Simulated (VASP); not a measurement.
A run of VASP 6.6.1 is set up as follows.

File INCAR:

```
PREC = Accurate
ENCUT = 520
EDIFF = 1E-7
ISMEAR = 0
SIGMA = 0.1
LREAL = F
LASPH = T
NELM = 80
ALGO = Normal
ISIF = 2
LWAVE = F
LCHARG = F
GGA = PE
NBANDS = 24
```

The input KPOINTS:

```
regular mesh
0
Gamma
  12 12 4
```

Contents of POSCAR:

```
Si2SnB3
1.0
    3.1857354441      0.0000000000      0.0000000000
   -1.5928677220      2.7589278243      0.0000000000
    0.0000000000      0.0000000000      9.3058090578
Si Sn B
2 1 3
Direct
    0.6666666667      0.3333333333      0.8691343967
    0.6666666667      0.3333333333      0.3040927498
    0.3333333333      0.6666666667      0.5717767326
    0.0000000000      0.0000000000      0.2274531012
    0.0000000000      0.0000000000      0.0431589388
    0.3333333333      0.6666666667      0.9843850908
```

Potentials or basis: VASP PAW PBE potentials, release 64 (Si, Sn_d, B).

The run is started by

```sh
$ cat potpaw_PBE.64/Si/POTCAR potpaw_PBE.64/Sn_d/POTCAR potpaw_PBE.64/B/POTCAR > POTCAR
$ mpirun -np 1 vasp_std > vasp.out
```

**Question.** Estimate the band gap on the k mesh.

**Answer.** Zero (an odd number of electrons rules out a gap without spin polarisation).

**Question.** What does it give for the pressure?

**Answer.** 0.0 GPa.

**Question.** Predict the largest force.

**Answer.** 0.010 eV/Å.

Forces on the atoms (eV/Å):
```
Si   0.000  0.000  0.007
Si   0.000  0.000  0.001
Sn   0.000  0.000 -0.004
B    0.000  0.000  0.005
B    0.000  0.000 -0.010
B    0.000  0.000  0.000
```

Caveat: spin-orbit coupling is left out, which moves the levels of the heavy elements; an odd number of electrons without spin polarisation forces a metal; a magnetic or distorted state may lie lower.

Run time: the PBE single point behind this (6 atoms in its input) took 68 s of wall time on one MPI rank of AMD EPYC 9R45 (Zen 5). The host was shared with other jobs, which can slow a run.
